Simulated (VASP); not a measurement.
# MgB15N15 (a cell with a defect) in VASP: settings compared, part 2 of 2

VASP 6.6.1. The steps go on from the part before.

**4. Single point, PBE**

INCAR

```
ALGO = Normal
EDIFF = 1E-6
ENCUT = 520
GGA = PE
GGA_COMPAT = False
ISIF = 2
ISMEAR = -1
LASPH = True
LCHARG = False
LREAL = Auto
LWAVE = False
NBANDS = 82
NELM = 120
PREC = Accurate
SIGMA = 0.01
```

KPOINTS

```
k-points
0
Gamma
  1 1 1
```

POSCAR

```
MgB15N15
1.0
   -3.6241103844      3.6241103844     -3.6241103844
    3.6241103844      3.6241103844      3.6241103844
    3.6241103844     -3.6241103844     -3.6241103844
B Mg N
15 1 15
Direct
   -0.0054315652     -0.0051565760     -0.0216696841
    0.0082216797      0.2542055194      0.7573481480
    0.0082209004      0.5075250713      0.5040240317
   -0.0054330746      0.7285036811      0.2446580816
    0.2539297786      0.0085002721      0.7573459937
    0.2539257709      0.5075267638      0.2583136714
    0.2497869760      0.7516036383      0.0014200960
    0.5072439755      0.0084978320      0.5040217473
    0.5072467768      0.2542067386      0.2583146898
    0.4979436993      0.4982244044      0.0021748727
    0.4979458723      0.7523534517      0.7480390618
    0.7282258173     -0.0051534869      0.2446625832
    0.7513264419      0.2500693409      0.0014213965
    0.7520737666      0.4982195312      0.7480349219
    0.7513272511      0.7516061351      0.4998838857
    0.1832467260      0.1835135079      0.4333582305
   -0.0003886273      0.2505168556      0.0068923423
    0.0076586617      0.5054241829      0.7552389631
   -0.0003842175      0.7570783321      0.5003343938
    0.2502380997     -0.0001116258      0.0068875506
    0.2524919628      0.2527730387      0.7800121823
    0.2524885524      0.5301870847      0.5025821622
    0.2502399219      0.7570735263      0.2497064385
    0.5051498604      0.0079367753      0.7552431011
    0.5299080642      0.2527710803      0.5025812468
    0.5051462106      0.5054267557      0.2577549268
    0.5007941721      0.7510277839      0.0008430246
    0.7567986783     -0.0001097526      0.5003325959
    0.7567995857      0.2505195718      0.2497066613
    0.7507480301      0.5010693516      0.0008435732
    0.7507480111      0.7510265596      0.7508853496
```

Potentials or basis: VASP PAW PBE potentials, release 64 (B, Mg, N).

Launch:

```sh
> cat potpaw_PBE.64/B/POTCAR potpaw_PBE.64/Mg/POTCAR potpaw_PBE.64/N/POTCAR > POTCAR
> mpirun -np 1 vasp_gam > vasp.out
```

OUTCAR:

```text
EDIFF = 1E-6
   ENCUT = 520
   GGA = PE
   ISIF = 2
   ISMEAR = -1
   LASPH = True
   LREAL = Auto
   NELM = 120
   PREC = Accurate

 ion  position               nearest neighbor table
   1  0.995  0.995  0.978-  31 1.50  20 1.54  17 1.54  16 2.35
   2  0.008  0.254  0.757-  21 1.50  18 1.58  17 1.59  28 1.60  16 2.60
   3  0.008  0.508  0.504-  22 1.50  18 1.58  19 1.59  29 1.60  16 2.60
   4  0.995  0.729  0.245-  30 1.50  23 1.54  19 1.54  16 2.35
   5  0.254  0.009  0.757-  21 1.50  24 1.58  20 1.59  19 1.60  16 2.60
   6  0.254  0.508  0.258-  22 1.50  26 1.58  23 1.59  17 1.60  16 2.60
   7  0.250  0.752  0.001-  18 1.54  20 1.55  23 1.55  27 1.58
   8  0.507  0.008  0.504-  25 1.50  24 1.58  28 1.59  23 1.60  16 2.60
   9  0.507  0.254  0.258-  25 1.50  26 1.58  29 1.59  20 1.60  16 2.60
  10  0.498  0.498  0.002-  21 1.50  26 1.57  27 1.58  30 1.58
  11  0.498  0.752  0.748-  22 1.50  24 1.57  31 1.58  27 1.58
  12  0.728  0.995  0.245-  27 1.50  28 1.54  29 1.54  16 2.35
  13  0.751  0.250  0.001-  24 1.54  29 1.55  17 1.55  30 1.58
  14  0.752  0.498  0.748-  25 1.50  18 1.57  31 1.58  30 1.58
  15  0.751  0.752  0.500-  26 1.54  28 1.55  19 1.55  31 1.58
  16  0.183  0.184  0.433-  21 1.93  25 1.93  22 1.93   4 2.35  12 2.35   1 2.35   5 2.60   8 2.60
                             2 2.60   3 2.60   9 2.60   6 2.60
  17  1.000  0.251  0.007-   1 1.54  13 1.55   2 1.59   6 1.60
  18  0.008  0.505  0.755-   7 1.54  14 1.57   3 1.58   2 1.58
  19  1.000  0.757  0.500-   4 1.54  15 1.55   3 1.59   5 1.60
  20  0.250  1.000  0.007-   1 1.54   7 1.55   5 1.59   9 1.60
  21  0.252  0.253  0.780-   2 1.50   5 1.50  10 1.50  16 1.93
  22  0.252  0.530  0.503-   6 1.50   3 1.50  11 1.50  16 1.93
  23  0.250  0.757  0.250-   4 1.54   7 1.55   6 1.59   8 1.60
  24  0.505  0.008  0.755-  13 1.54  11 1.57   8 1.58   5 1.58
  25  0.530  0.253  0.503-   9 1.50   8 1.50  14 1.50  16 1.93
  26  0.505  0.505  0.258-  15 1.54  10 1.57   6 1.58   9 1.58
  27  0.501  0.751  0.001-  12 1.50   7 1.58  11 1.58  10 1.58
  28  0.757  1.000  0.500-  12 1.54  15 1.55   8 1.59   2 1.60
  29  0.757  0.251  0.250-  12 1.54  13 1.55   9 1.59   3 1.60
  30  0.751  0.501  0.001-   4 1.50  13 1.58  10 1.58  14 1.58
  31  0.751  0.751  0.751-   1 1.50  15 1.58  11 1.58  14 1.58

  LATTYP: Found a body centered cubic cell.
 ALAT       =     7.2482207688

  Lattice vectors:

 A1 = (  -3.6241103844,   3.6241103844,  -3.6241103844)
 A2 = (   3.6241103844,   3.6241103844,   3.6241103844)
 A3 = (   3.6241103844,  -3.6241103844,  -3.6241103844)

Analysis of symmetry for initial positions (statically):
=====================================================================
 Subroutine PRICEL returns:
 Original cell was already a primitive cell.

 Routine SETGRP: Setting up the symmetry group for a
 body centered cubic supercell.

 Subroutine GETGRP returns: Found  1 space group operations
 (whereof  1 operations were pure point group operations)
 out of a pool of 48 trial point group operations.

The static configuration has the point symmetry C_1 .

Analysis of symmetry for dynamics (positions and initial velocities):
=====================================================================
 Subroutine PRICEL returns:
 Original cell was already a primitive cell.

 Routine SETGRP: Setting up the symmetry group for a
 body centered cubic supercell.

 Subroutine GETGRP returns: Found  1 space group operations
 (whereof  1 operations were pure point group operations)
 out of a pool of 48 trial point group operations.

[... 117 lines left out ...]
   number of dos      NEDOS =    301   number of ions     NIONS =     31
   total plane-waves  NPLWV = 110592
   dimension x,y,z NGX =    48 NGY =   48 NGZ =   48
   dimension x,y,z NGXF=    96 NGYF=   96 NGZF=   96
   ions per type =              15   1  15
   NGX,Y,Z   is equivalent  to a cutoff of  12.71, 12.71, 12.71 a.u.
   NGXF,Y,Z  is equivalent  to a cutoff of  25.42, 25.42, 25.42 a.u.
 SYSTEM =  unknown system
   PREC   = accura    normal or accurate (medium, high low for compatibility)
   ISTART =      0    job   : 0-new  1-cont  2-samecut
   ICHARG =      2    charge: 1-file 2-atom 10-const
   ISPIN  =      1    spin polarized calculation?
   LNONCOLLINEAR =      F non collinear calculations
   LSORBIT =      F    spin-orbit coupling
   LASPH  =      T    aspherical Exc in radial PAW
   ENCUT  =  520.0 eV  38.22 Ry    6.18 a.u.  11.67 11.67 11.67*2*pi/ulx,y,z
   NELM   =    120;   NELMIN=  2; NELMDL= -5     # of ELM steps
   EDIFF  = 0.1E-05   stopping-criterion for ELM
   LREAL  =      T    real-space projection
   EDIFFG = 0.1E-04   stopping-criterion for IOM
   NSW    =      0    number of steps for IOM
   IBRION =     -1    ionic relax: 0-MD 1-quasi-New 2-CG
   NFREE  =      0    steps in history (QN), initial steepest desc. (CG)
   ISIF   =      2    stress and relaxation
   ISYM   =      2    0-nonsym 1-usesym 2-fastsym
   POTIM  = 0.5000    time-step for ionic-motion
   TEBEG  =    0.0;   TEEND  =   0.0 temperature during run
   PSTRESS=    0.0 pullay stress
   NELECT =     122.0000    total number of electrons
   NUPDOWN=      -1.0000    fix difference up-down
   EMIN   =  10.00;   EMAX   =-10.00  energy-range for DOS
   EFERMI =   0.00;   METHOD = LEGACY
   ISMEAR =    -1;   SIGMA  =   0.01  broadening in eV -4-tet -1-fermi 0-gaus
   EFERMI_NEDOS =   21; number of points for ismear=-14 and -15
   IALGO  =     38    algorithm
   IMIX   =      4    mixing-type and parameters
     AMIX     =   0.40;   BMIX     =  1.00
     AMIX_MAG =   1.60;   BMIX_MAG =  1.00
  volume/ion in A,a.u.               =       6.14        41.45
  Fermi-wavevector in a.u.,A,eV,Ry     =   1.411367  2.667097 27.102226  1.991957
  Thomas-Fermi vector in A             =   2.533226
   LORBIT       =      0    0 simple, 1 ext, 2 COOP (PROOUT), +10 PAW based schemes
   GGA     = PE    functional components
   LHFCALC =     F    Hartree Fock is set to
   AEXX    =    0.0000 exact exchange contribution
   IVDW    =     0    specifies the selected vdW correction
   LEPSILON=     F    determine dielectric tensor
   LRPA    =     F    only Hartree local field effects (RPA)
 non-spin polarized calculation
  energy-cutoff  :      520.00
  volume of cell :      190.40
 maximum number of plane-waves:      2545
 NGX is ok and might be reduce to    48

 number of electron     122.0000011 magnetization

 Free energy of the ion-electron system (eV)
  ---------------------------------------------------
  ext. energy  EPLUGINS =         0.00000000
  ---------------------------------------------------
  free energy    TOTEN  =      -256.74166489 eV

  energy without entropy =     -256.74166489  energy(sigma->0) =     -256.74166489

 E-fermi :   7.5618     XC(G=0): -12.6335

 val. band max:        7.2519248452   @ k =   0.0000   0.0000   0.0000
 cond. band min:      11.4973362669   @ k =   0.0000   0.0000   0.0000
 fundamental gap:      4.2454114217
 Fermi energy:         7.5617981278

 k-point     1 :       0.0000    0.0000    0.0000
  band No.  band energies     occupation
      1     -12.9278      2.00000
      2      -9.7149      2.00000
      3      -9.7149      2.00000
      4      -9.6803      2.00000
      5      -9.6802      2.00000
      6      -9.5659      2.00000
[... 65 lines left out ...]
     72      16.2461      0.00000
     73      16.2835      0.00000
 [bands above 73 left out]

------------------------ aborting loop because EDIFF is reached ----------------------------------------

  FORCE on cell =-STRESS in cart. coord.  units (eV):
  Direction    XX          YY          ZZ          XY          YZ          ZX
  --------------------------------------------------------------------------------------
  -------------------------------------------------------------------------------------
  Total       14.8620959     14.8593756     14.8622485     -1.9505475      1.9493054      1.9484942
  in kB      125.0622962    125.0394056    125.0635806    -16.4135632     16.4031115     16.3962848
  external PRESSURE =     125.0550941 kB  Pullay stress =       0.0000000 kB

 VOLUME and BASIS-vectors are now :
 -----------------------------------------------------------------------------
  energy-cutoff  :      520.00
  volume of cell :      190.40
      direct lattice vectors                 reciprocal lattice vectors
    -3.624110384  3.624110384 -3.624110384     0.000000000  0.137964893 -0.137964893
     3.624110384  3.624110384  3.624110384     0.137964893  0.137964893  0.000000000
     3.624110384 -3.624110384 -3.624110384     0.137964893  0.000000000 -0.137964893

 POSITION                                       TOTAL-FORCE (eV/Angst)
 -----------------------------------------------------------------------------------
      3.54657      3.66427     -3.54458        -0.253595      0.193054      0.253789
      3.63619     -1.79365     -1.85324        -0.084480     -0.029416      0.090432
      3.63617      0.04248     -0.01711        -0.084630     -0.089603      0.029881
     -0.07757      5.35793     -1.85091        -0.253237     -0.253360     -0.192844
      1.85524     -1.79363     -3.63417        -0.090624     -0.029514      0.083624
      1.85524      1.82343     -0.01708        -0.090474     -0.084606      0.028972
[... 23 lines left out ...]
     -0.90181      4.53367     -0.90792         0.204840      0.205262     -0.024080
      2.72230      2.72131     -2.72028         0.205118      0.024597     -0.205525
 -----------------------------------------------------------------------------------
    total drift:                                0.003113      0.003129     -0.003761

  FREE ENERGIE OF THE ION-ELECTRON SYSTEM (eV)
  ---------------------------------------------------
  free  energy   TOTEN  =      -256.7416648880 eV

  energy  without entropy=     -256.7416648880  energy(sigma->0) =     -256.74166489
```

It took 37 s on 1 thread of Intel Xeon 8481C, shared host; peak memory 0.31 GiB.

Results:

```
Free energy            : -256.7417 eV
Pressure               : 12.5 GPa
Largest force          : 0.441 eV/Å
Band gap on the k mesh : 4.25 eV
```

Forces on the atoms (eV/Å):
```
B   -0.254  0.193  0.254
B   -0.084 -0.029  0.090
B   -0.085 -0.090  0.030
B   -0.253 -0.253 -0.193
B   -0.091 -0.030  0.084
B   -0.090 -0.085  0.029
B    0.013  0.002 -0.002
B   -0.030 -0.090  0.084
B   -0.029 -0.084  0.090
B    0.004  0.057 -0.004
B    0.003  0.004 -0.057
B    0.192 -0.253  0.253
B    0.002  0.002 -0.014
B    0.057  0.004 -0.004
B    0.002  0.014 -0.002
Mg  -0.036 -0.035  0.038
N    0.243 -0.222 -0.292
N   -0.166  0.027 -0.028
N    0.243  0.291  0.223
N    0.292 -0.223 -0.244
N   -0.126 -0.020  0.125
N   -0.126 -0.126  0.019
N    0.292  0.243  0.223
N    0.028  0.028  0.168
N   -0.020 -0.127  0.125
N    0.027 -0.167 -0.028
N    0.025  0.205 -0.205
N   -0.222  0.292 -0.243
N   -0.222  0.243 -0.291
N    0.205  0.205 -0.024
N    0.205  0.025 -0.206
```

Stress tensor (GPa, compression positive):
```
12.51 -1.64  1.64
-1.64 12.50  1.64
 1.64  1.64 12.51
```

Levels at points of the mesh, in eV from the valence-band top:
```
           k point  band 58  band 59  band 60  band 61  band 62  band 63  band 64  band 65
(0.00, 0.00, 0.00)    -1.17    -0.27     0.00     0.00     4.25     4.25     4.62     4.62
```

Caveat: the k points lie up to 1.23 Å⁻¹ apart.

**5. Single point, PBE**

INCAR

```
ALGO = Normal
EDIFF = 1E-6
ENCUT = 520
GGA = PE
GGA_COMPAT = F
ISIF = 2
ISMEAR = -1
LASPH = T
LCHARG = F
LREAL = Auto
LWAVE = F
NBANDS = 82
NELECT = 120.0
NELM = 120
PREC = Accurate
SIGMA = 0.01
```

KPOINTS is that of step 4.

POSCAR

```
MgB15N15
1.0
   -3.6241103844      3.6241103844     -3.6241103844
    3.6241103844      3.6241103844      3.6241103844
    3.6241103844     -3.6241103844     -3.6241103844
B Mg N
15 1 15
Direct
   -0.0016113169     -0.0010066637     -0.0604032856
    0.0105971477      0.2579762886      0.7551473057
    0.0106102024      0.5039263180      0.5091885915
   -0.0015731780      0.6883967159      0.2502602952
    0.2573565101      0.0112556326      0.7551640288
    0.2573411667      0.5039112112      0.2624322009
    0.2430001938      0.7494556388      0.0006807665
    0.5033168922      0.0112517358      0.5091852708
    0.5032978360      0.2579781442      0.2624478446
    0.4986631437      0.4992867621      0.0057381987
    0.4986568512      0.7545397119      0.7504923793
    0.6877851547     -0.0009842270      0.2502260673
    0.7488611982      0.2436110168      0.0007004080
    0.7539098971      0.4992713462      0.7505124027
    0.7488263497      0.7494548347      0.4948296817
    0.1792085946      0.1798541928      0.4310536297
    0.0000552124      0.2482953253      0.0097879946
    0.0075733804      0.5054710145      0.7567006008
    0.0000535233      0.7585690768      0.4995437414
    0.2476765997      0.0006623581      0.0097914431
    0.2529387819      0.2535766587      0.7794953816
    0.2529306676      0.5282962662      0.5047611981
    0.2477020276      0.7585710152      0.2518996408
    0.5048639762      0.0081916411      0.7567000217
    0.5276474318      0.2535757510      0.5047832429
    0.5048444980      0.5054729636      0.2594070662
    0.5027239844      0.7534889040      0.0047018322
    0.7579456189      0.0006715851      0.4995163801
    0.7579493937      0.2483168009      0.2519053347
    0.7528908914      0.5033484838      0.0047286905
    0.7528579305      0.7534759507      0.7545486824
```

Launch:

```sh
> cat potpaw_PBE.64/B/POTCAR potpaw_PBE.64/Mg/POTCAR potpaw_PBE.64/N/POTCAR > POTCAR
> mpirun -np 1 vasp_gam > vasp.out
```

Wall time 41 s (1 thread of Intel Xeon 8481C, shared host); peak memory 0.31 GiB.

Results (log left out):

- Free energy: -271.4140 eV
- Largest force: 0.741 eV/Å

Forces on the atoms (eV/Å):
```
B    0.299 -0.068 -0.296
B    0.144  0.130 -0.128
B    0.148  0.126 -0.128
B    0.296  0.295  0.070
B    0.124  0.129 -0.145
B    0.128  0.146 -0.129
B    0.451  0.126 -0.127
B    0.129  0.124 -0.146
B    0.129  0.144 -0.128
B    0.097  0.303 -0.098
B    0.094  0.095 -0.303
B   -0.066  0.296 -0.295
B    0.127  0.127 -0.447
B    0.303  0.098 -0.094
B    0.127  0.450 -0.129
Mg  -0.190 -0.188  0.189
N   -0.382  0.032  0.022
N   -0.508 -0.050  0.051
N   -0.381 -0.021 -0.031
N   -0.022  0.034  0.382
N    0.005 -0.375 -0.008
N    0.005  0.002  0.372
N   -0.023 -0.380 -0.032
N   -0.047 -0.048  0.510
N   -0.376  0.006 -0.008
N   -0.053 -0.507  0.051
N   -0.736  0.057 -0.056
N    0.032 -0.021  0.382
N    0.031 -0.382  0.022
N    0.057  0.057  0.737
N    0.058 -0.736 -0.058
```

Levels at points of the mesh, in eV from the Fermi level:
```csv
k point,band 56,band 57,band 58,band 59,band 60,band 61,band 62,band 63,band 64,band 65
"(0.00, 0.00, 0.00)",-1.69,-1.69,-1.28,-0.30,-0.30,0.24,4.21,4.35,4.35,4.64
```

Caveat: the k points lie up to 1.23 Å⁻¹ apart, too coarse for converged energies, forces and pressures; the cell carries a net charge on a neutralising background, which shifts energy and pressure; the cell is charged against a uniform background, so pressure and absolute levels hang on convention.
